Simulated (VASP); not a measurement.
# InSb in VASP: a series of runs

The runs below take InSb through single point, with PBE+D3(BJ).

Everything below comes from runs of VASP 6.6.1. Logs are shortened: lines on timing, memory, paths and dates and some standing lists are left out, and cuts for length are marked.

**1. The cell of the first run**

The cell holds a slab with vacuum, 4 atoms: a = 4.645 Å, b = 4.645 Å, c = 19.049 Å, α = 90.00°, β = 90.00°, γ = 120.00°.

**2. Single point, PBE+D3(BJ) (layers slid over each other)**

Contents of INCAR:

```
ALGO = Normal ; DIPOL = 0.5 0.5 0.385
EDIFF = 1E-6 ; ENCUT = 400
GGA = PE ; GGA_COMPAT = F
IDIPOL = 3 ; ISIF = 2
ISMEAR = 0 ; IVDW = 12
LASPH = T ; LCHARG = F
LDIPOL = T ; LREAL = F
LWAVE = F ; NBANDS = 26
NELM = 120 ; NELMDL = -8
PREC = Accurate ; SIGMA = 0.05
```

Contents of KPOINTS:

```
k-points
0
Gamma
  6 6 1
```

Contents of POSCAR:

```
InSb
1.0
    4.6453223757      0.0000000000      0.0000000000
   -2.3226611879      4.0229671861      0.0000000000
    0.0000000000      0.0000000000     19.0491149520
In Sb
2 2
Direct
    0.3333333333      0.6666666667      0.2768925217
    0.4444444444      1.8888888889      0.5327866926
    0.6666666667      0.3333333333      0.2362314476
    0.7777777778      1.5555555556      0.4921256184
```

Potentials or basis: VASP PAW PBE potentials, release 64 (In_d, Sb).

The run is started by

```
> cat potpaw_PBE.64/In_d/POTCAR potpaw_PBE.64/Sb/POTCAR > POTCAR
> mpirun -np 1 vasp_std > vasp.out
```

OUTCAR:

```text
EDIFF = 1E-6
   ENCUT = 400
   GGA = PE
   ISIF = 2
   ISMEAR = 0
   IVDW = 12
   LASPH = T
   LREAL = F
   NELM = 120
   NELMDL = -8
   PREC = Accurate
 IVDW          = 12

 ion  position               nearest neighbor table
   1  0.333  0.667  0.277-   3 2.79   3 2.79   3 2.79
   2  0.444  0.889  0.533-   4 2.79   4 2.79   4 2.79
   3  0.667  0.333  0.236-   1 2.79   1 2.79   1 2.79
   4  0.778  0.556  0.492-   2 2.79   2 2.79   2 2.79

  LATTYP: Found a hexagonal cell.
 ALAT       =     4.6453223757
 C/A-ratio  =     4.1007089307

  Lattice vectors:

 A1 = (   4.6453223757,   0.0000000000,   0.0000000000)
 A2 = (  -2.3226611879,   4.0229671861,   0.0000000000)
 A3 = (   0.0000000000,   0.0000000000,  19.0491149520)

Analysis of symmetry for initial positions (statically):
=====================================================================
 Subroutine PRICEL returns:
 Original cell was already a primitive cell.

 Routine SETGRP: Setting up the symmetry group for a
 hexagonal supercell.

 Subroutine GETGRP returns: Found  2 space group operations
 (whereof  2 operations were pure point group operations)
 out of a pool of 24 trial point group operations.

The static configuration has the point symmetry C_1h.

Analysis of symmetry for dynamics (positions and initial velocities):
=====================================================================
 Subroutine PRICEL returns:
 Original cell was already a primitive cell.

 Routine SETGRP: Setting up the symmetry group for a
 hexagonal supercell.

 Subroutine GETGRP returns: Found  2 space group operations
 (whereof  2 operations were pure point group operations)
 out of a pool of 24 trial point group operations.

The dynamic configuration has the point symmetry C_1h.

 Subroutine INISYM returns: Found  2 space group operations
 (whereof  2 operations are pure point group operations),
 and found     1 'primitive' translations

----------------------------------------------------------------------------------------

                                     Primitive cell

  volume of cell :     355.9895

  direct lattice vectors                    reciprocal lattice vectors
     4.645322376  0.000000000  0.000000000     0.215270313  0.124286373  0.000000000
    -2.322661188  4.022967186  0.000000000     0.000000000  0.248572746  0.000000000
     0.000000000  0.000000000 19.049114952     0.000000000  0.000000000  0.052495877

  length of vectors
     4.645322376  4.645322376 19.049114952     0.248572746  0.248572746  0.052495877

  position of ions in fractional coordinates (direct lattice)
     0.333333333  0.666666667  0.276892522
     0.444444444  0.888888889  0.532786693
     0.666666667  0.333333333  0.236231448
     0.777777778  0.555555556  0.492125618

  ion indices of the primitive-cell ions
   primitive index   ion index
                 1           1
                 2           2
                 3           3
                 4           4

----------------------------------------------------------------------------------------

 KPOINTS: k-points

Automatic generation of k-mesh.
 Grid dimensions read from file:
 generate k-points for:    6    6    1

 Generating k-lattice:

  Cartesian coordinates                     Fractional coordinates (reciprocal lattice)
     0.035878385  0.020714395  0.000000000     0.166666667  0.000000000  0.000000000
     0.000000000  0.041428791  0.000000000     0.000000000  0.166666667  0.000000000
     0.000000000  0.000000000  0.052495877     0.000000000  0.000000000  1.000000000

  Length of vectors
     0.041428791  0.041428791  0.052495877

  Shift w.r.t. Gamma in fractional coordinates (k-lattice)
     0.000000000  0.000000000  0.000000000

 Subroutine IBZKPT returns following result:
 ===========================================

 Found     13 irreducible k-points:

 Following reciprocal coordinates:
            Coordinates               Weight
  0.000000  0.000000  0.000000      1.000000
  0.166667 -0.000000  0.000000      4.000000
  0.000000  0.166667  0.000000      2.000000
  0.333333  0.000000  0.000000      4.000000
  0.000000  0.333333  0.000000      2.000000
  0.500000 -0.000000  0.000000      2.000000
  0.000000  0.500000  0.000000      1.000000
  0.166667  0.166667  0.000000      4.000000
 -0.333333  0.166667  0.000000      2.000000
  0.333333  0.166667  0.000000      4.000000
 -0.166667  0.500000  0.000000      4.000000
  0.500000  0.333333  0.000000      4.000000
  0.333333  0.333333  0.000000      2.000000
   k-points           NKPTS =     13   k-points in BZ     NKDIM =     13   number of bands    NBANDS=     26
   number of dos      NEDOS =    301   number of ions     NIONS =      4
   total plane-waves  NPLWV = 113400
   dimension x,y,z NGX =    30 NGY =   30 NGZ =  126
   dimension x,y,z NGXF=    60 NGYF=   60 NGZF=  252
   ions per type =               2   2
   NGX,Y,Z   is equivalent  to a cutoff of  10.74, 10.74, 11.00 a.u.
   NGXF,Y,Z  is equivalent  to a cutoff of  21.47, 21.47, 21.99 a.u.
 SYSTEM =  unknown system
   PREC   = accura    normal or accurate (medium, high low for compatibility)
   ISTART =      0    job   : 0-new  1-cont  2-samecut
   ICHARG =      2    charge: 1-file 2-atom 10-const
   ISPIN  =      1    spin polarized calculation?
   LNONCOLLINEAR =      F non collinear calculations
   LSORBIT =      F    spin-orbit coupling
   LASPH  =      T    aspherical Exc in radial PAW
   ENCUT  =  400.0 eV  29.40 Ry    5.42 a.u.   7.58  7.58 31.06*2*pi/ulx,y,z
   NELM   =    120;   NELMIN=  2; NELMDL= -8     # of ELM steps
   EDIFF  = 0.1E-05   stopping-criterion for ELM
   LREAL  =      F    real-space projection
   EDIFFG = 0.1E-04   stopping-criterion for IOM
   NSW    =      0    number of steps for IOM
   IBRION =     -1    ionic relax: 0-MD 1-quasi-New 2-CG
   NFREE  =      0    steps in history (QN), initial steepest desc. (CG)
   ISIF   =      2    stress and relaxation
   ISYM   =      2    0-nonsym 1-usesym 2-fastsym
   POTIM  = 0.5000    time-step for ionic-motion
   TEBEG  =    0.0;   TEEND  =   0.0 temperature during run
   PSTRESS=    0.0 pullay stress
   NELECT =      36.0000    total number of electrons
   NUPDOWN=      -1.0000    fix difference up-down
   EMIN   =  10.00;   EMAX   =-10.00  energy-range for DOS
   EFERMI =   0.00;   METHOD = LEGACY
   ISMEAR =     0;   SIGMA  =   0.05  broadening in eV -4-tet -1-fermi 0-gaus
   EFERMI_NEDOS =   21; number of points for ismear=-14 and -15
   IALGO  =     38    algorithm
   IMIX   =      4    mixing-type and parameters
     AMIX     =   0.40;   BMIX     =  1.00
     AMIX_MAG =   1.60;   BMIX_MAG =  1.00
  volume/ion in A,a.u.               =      89.00       600.58
  Fermi-wavevector in a.u.,A,eV,Ry     =   0.762717  1.441326  7.915010  0.581737
  Thomas-Fermi vector in A             =   1.862240
   LORBIT       =      0    0 simple, 1 ext, 2 COOP (PROOUT), +10 PAW based schemes
   GGA     = PE    functional components
   LHFCALC =     F    Hartree Fock is set to
   AEXX    =    0.0000 exact exchange contribution
   IVDW    =    12    specifies the selected vdW correction
   LEPSILON=     F    determine dielectric tensor
   LRPA    =     F    only Hartree local field effects (RPA)
 non-spin polarized calculation
 Gauss-broadening in eV      SIGMA  =   0.05
  energy-cutoff  :      400.00
  volume of cell :      355.99
 maximum number of plane-waves:      6493
   NGX = 15   NGY = 15   NGZ = 63

 number of electron      36.0000005 magnetization

 dipolmoment           0.000000      0.000000     -0.128168 electrons x Angstroem

 Free energy of the ion-electron system (eV)
  ---------------------------------------------------
  ext. energy  EPLUGINS =         0.00000000
  ---------------------------------------------------
  free energy    TOTEN  =       -12.37544536 eV

  energy without entropy =      -12.37530925  energy(sigma->0) =      -12.37537731

 E-fermi :  -0.8097     XC(G=0):  -4.2002

 val. band max:       -0.9043644734   @ k =   0.3333   0.3333   0.0000
 cond. band min:      -0.7302376815   @ k =   0.0000   0.0000   0.0000
 fundamental gap:      0.1741267920
 Fermi energy:        -0.8096893807

 k-point     1 :       0.0000    0.0000    0.0000
  band No.  band energies     occupation
      1     -15.6984      2.00000
      2     -15.6351      2.00000
      3     -15.6345      2.00000
      4     -15.5613      2.00000
      5     -15.5598      2.00000
      6     -15.1435      2.00000
[... 18 lines left out ...]
     25       3.1965      0.00000
     26       3.2036      0.00000

 k-point     2 :       0.1667   -0.0000    0.0000
  band No.  band energies     occupation
      1     -15.6939      2.00000
      2     -15.6408      2.00000
      3     -15.6338      2.00000
      4     -15.5629      2.00000
      5     -15.5551      2.00000
      6     -15.1386      2.00000
[... 18 lines left out ...]
     25       3.3745      0.00000
     26       3.4713      0.00000

 k-point     3 :       0.0000    0.1667    0.0000
  band No.  band energies     occupation
      1     -15.6936      2.00000
      2     -15.6406      2.00000
      3     -15.6341      2.00000
      4     -15.5641      2.00000
      5     -15.5541      2.00000
      6     -15.1387      2.00000
[... 18 lines left out ...]
     25       3.3624      0.00000
     26       3.4808      0.00000

 k-point     4 :       0.3333    0.0000    0.0000
  band No.  band energies     occupation
      1     -15.6871      2.00000
      2     -15.6504      2.00000
      3     -15.6327      2.00000
      4     -15.5680      2.00000
      5     -15.5426      2.00000
      6     -15.1308      2.00000
[... 18 lines left out ...]
     25       4.5254      0.00000
     26       4.5783      0.00000

 k-point     5 :       0.0000    0.3333    0.0000
  band No.  band energies     occupation
      1     -15.6861      2.00000
      2     -15.6508      2.00000
      3     -15.6328      2.00000
      4     -15.5693      2.00000
      5     -15.5418      2.00000
      6     -15.1312      2.00000
[... 18 lines left out ...]
     25       4.5077      0.00000
     26       4.5224      0.00000

 k-point     6 :       0.5000   -0.0000    0.0000
  band No.  band energies     occupation
      1     -15.6859      2.00000
      2     -15.6530      2.00000
      3     -15.6325      2.00000
      4     -15.5706      2.00000
      5     -15.5360      2.00000
      6     -15.1287      2.00000
[... 18 lines left out ...]
     25       4.8160      0.00000
     26       5.0500      0.00000

 k-point     7 :       0.0000    0.5000    0.0000
  band No.  band energies     occupation
      1     -15.6844      2.00000
      2     -15.6539      2.00000
      3     -15.6325      2.00000
      4     -15.5719      2.00000
      5     -15.5353      2.00000
      6     -15.1295      2.00000
[... 18 lines left out ...]
     25       4.7265      0.00000
     26       4.8475      0.00000

 k-point     8 :       0.1667    0.1667    0.0000
  band No.  band energies     occupation
      1     -15.6871      2.00000
      2     -15.6485      2.00000
      3     -15.6336      2.00000
      4     -15.5669      2.00000
      5     -15.5462      2.00000
      6     -15.1318      2.00000
[... 18 lines left out ...]
     25       3.6778      0.00000
     26       4.1299      0.00000

 k-point     9 :      -0.3333    0.1667    0.0000
  band No.  band energies     occupation
      1     -15.6876      2.00000
      2     -15.6486      2.00000
      3     -15.6333      2.00000
      4     -15.5658      2.00000
      5     -15.5470      2.00000
      6     -15.1315      2.00000
[... 18 lines left out ...]
     25       3.6390      0.00000
     26       4.2006      0.00000

 k-point    10 :       0.3333    0.1667    0.0000
  band No.  band energies     occupation
      1     -15.6820      2.00000
      2     -15.6543      2.00000
      3     -15.6340      2.00000
      4     -15.5692      2.00000
      5     -15.5385      2.00000
      6     -15.1253      2.00000
[... 18 lines left out ...]
     25       4.3817      0.00000
     26       4.8065      0.00000

 k-point    11 :      -0.1667    0.5000    0.0000
  band No.  band energies     occupation
      1     -15.6811      2.00000
      2     -15.6550      2.00000
      3     -15.6340      2.00000
      4     -15.5700      2.00000
      5     -15.5381      2.00000
      6     -15.1257      2.00000
[... 18 lines left out ...]
     25       4.4665      0.00000
     26       4.8252      0.00000

 k-point    12 :       0.5000    0.3333    0.0000
  band No.  band energies     occupation
      1     -15.6823      2.00000
      2     -15.6543      2.00000
      3     -15.6339      2.00000
      4     -15.5689      2.00000
      5     -15.5387      2.00000
      6     -15.1251      2.00000
[... 18 lines left out ...]
     25       4.3496      0.00000
     26       4.8562      0.00000

 k-point    13 :       0.3333    0.3333    0.0000
  band No.  band energies     occupation
      1     -15.6766      2.00000
      2     -15.6578      2.00000
      3     -15.6354      2.00000
      4     -15.5688      2.00000
      5     -15.5382      2.00000
      6     -15.1195      2.00000
[... 18 lines left out ...]
     25       4.2974      0.00000
     26       4.8959      0.00000

------------------------ aborting loop because EDIFF is reached ----------------------------------------

 vacuum level on the upper side and lower side of the slab       (xc-potential included)        -0.605         0.570

 Edisp (eV)   -0.74535

 E8    (eV) :    -0.3676

  FORCE on cell =-STRESS in cart. coord.  units (eV):
  Direction    XX          YY          ZZ          XY          YZ          ZX
  --------------------------------------------------------------------------------------
  -------------------------------------------------------------------------------------
  Total      -0.20528    -0.10383    -0.42986     0.00000     0.14511    -0.00000
  in kB      -0.92391    -0.46732    -1.93465     0.00000     0.65310    -0.00000
  external pressure =       -1.11 kB  Pullay stress =        0.00 kB

 VOLUME and BASIS-vectors are now :
 -----------------------------------------------------------------------------
  energy-cutoff  :      400.00
  volume of cell :      355.99
      direct lattice vectors                 reciprocal lattice vectors
     4.645322376  0.000000000  0.000000000     0.215270313  0.124286373  0.000000000
    -2.322661188  4.022967186  0.000000000     0.000000000  0.248572746  0.000000000
     0.000000000  0.000000000 19.049114952     0.000000000  0.000000000  0.052495877

 POSITION                                       TOTAL-FORCE (eV/Angst)
 -----------------------------------------------------------------------------------
     -0.00000      2.68198      5.27456        -0.000000      0.008808      0.105530
     -0.00000      3.57597     10.14911         0.000000     -0.012804      0.023353
      2.32266      1.34099      4.50000         0.000000     -0.039377     -0.005996
      2.32266      2.23498      9.37456        -0.000000      0.043373     -0.122887
 -----------------------------------------------------------------------------------
    total drift:                               -0.000000      0.000263     -0.000360

  FREE ENERGIE OF THE ION-ELECTRON SYSTEM (eV)
  ---------------------------------------------------
  free  energy   TOTEN  =       -13.1207910753 eV

  energy  without entropy=      -13.1206549645  energy(sigma->0) =      -13.12072302

 vacuum level on the upper side and lower side of the slab         2.972         4.211
```

Run time: 2.7 min. Hardware: 1 thread of Intel Xeon 8481C, shared host; peak memory 0.36 GiB.

What came out:

- Free energy: -13.1208 eV
- Largest force: 0.130 eV/Å
- Band gap on the k mesh: 0.17 eV
- Dispersion energy per atom: -0.186 eV

Forces in eV/Å, atoms in the order of the input:
```
In   0.000  0.009  0.106
In   0.000 -0.013  0.023
Sb   0.000 -0.039 -0.006
Sb   0.000  0.043 -0.123
```

Caveat: the cell differs from its parent crystal (layers slid over each other); semilocal functionals underestimate gaps, and a narrow one can read as zero; spin-orbit coupling is left out, which moves the levels of the heavy elements.

(Continued in part 2 of 2.)
